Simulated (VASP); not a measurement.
Input of a VASP 6.6.1 run:

File POSCAR:

```
InBi
1.0
    4.7487227026      0.0000000000      0.0000000000
   -2.3743613513      4.1125144960      0.0000000000
    0.0000000000      0.0000000000     24.6000000000
In Bi
1 1
Direct
    0.3333333333      0.6666666667      0.3163807711
    0.6666666667      0.3333333333      0.3502858956
```

File INCAR.step1:

```
SYSTEM = InBi
PREC     = Accurate       ! precision mode
ENCUT    = 440            ! plane-wave cutoff, eV
ISMEAR   = 0              ! smearing method
SIGMA    = 0.01           ! smearing width, eV
LREAL    = .FALSE.        ! projectors in reciprocal space
LASPH    = .TRUE.         ! aspherical terms in the spheres
NELM     = 120            ! most SCF steps
LDIPOL   = .TRUE.       
IDIPOL   = 3            
DIPOL    = 0.5 0.5 0.333
NBANDS   = 21             ! bands
GGA      = PE             ! functional
ALGO     = Normal         ! electronic algorithm
EDIFF    = 1E-5           ! SCF threshold, eV
LWAVE    = .TRUE.         ! write WAVECAR
LCHARG   = .FALSE.        ! write CHGCAR
GGA_COMPAT= .FALSE.      
NELMDL   = -8
```

The input INCAR.step2:

```
SYSTEM = InBi
PREC     = Accurate       ! precision mode
ENCUT    = 440            ! plane-wave cutoff, eV
EDIFF    = 1E-6           ! SCF threshold, eV
ISMEAR   = 0              ! smearing method
SIGMA    = 0.01           ! smearing width, eV
LREAL    = .FALSE.        ! projectors in reciprocal space
LASPH    = .TRUE.         ! aspherical terms in the spheres
NELM     = 120            ! most SCF steps
ALGO     = Normal         ! electronic algorithm
ISIF     = 2              ! what is computed and relaxed
LWAVE    = .FALSE.        ! write WAVECAR
LCHARG   = .FALSE.        ! write CHGCAR
LDIPOL   = .TRUE.       
IDIPOL   = 3            
DIPOL    = 0.5 0.5 0.333
METAGGA  = R2SCAN         ! meta-GGA
LMIXTAU  = .TRUE.       
NBANDS   = 21             ! bands
ISTART   = 1            
GGA_COMPAT= .FALSE.
```

File KPOINTS:

```
regular mesh
0
G
  6 6 1
  0 0 0
```

Potentials or basis: VASP PAW PBE potentials, release 64 (In_d, Bi_d).

Launch:

```console
$ cat potpaw_PBE.64/In_d/POTCAR potpaw_PBE.64/Bi_d/POTCAR > POTCAR
$ cp INCAR.step1 INCAR
$ mpirun -np 1 vasp_std > vasp.out
$ cp INCAR.step2 INCAR
$ mpirun -np 1 vasp_std > vasp.out
```

(1) Estimate the band gap on the k mesh.

(2) What does it give for the largest force?

Answers

(1) 0.44 eV.

(2) 0.005 eV/Å.

Caveat: the PAW data sets were made with another functional, which shifts forces and pressure a little; spin-orbit coupling is left out, which moves the levels of the heavy elements.

Run time: the r2SCAN single point behind this (2 atoms in its input) took 6.8 min on one MPI rank of Intel Xeon 8481C. The host was shared with other jobs, which can slow a run.
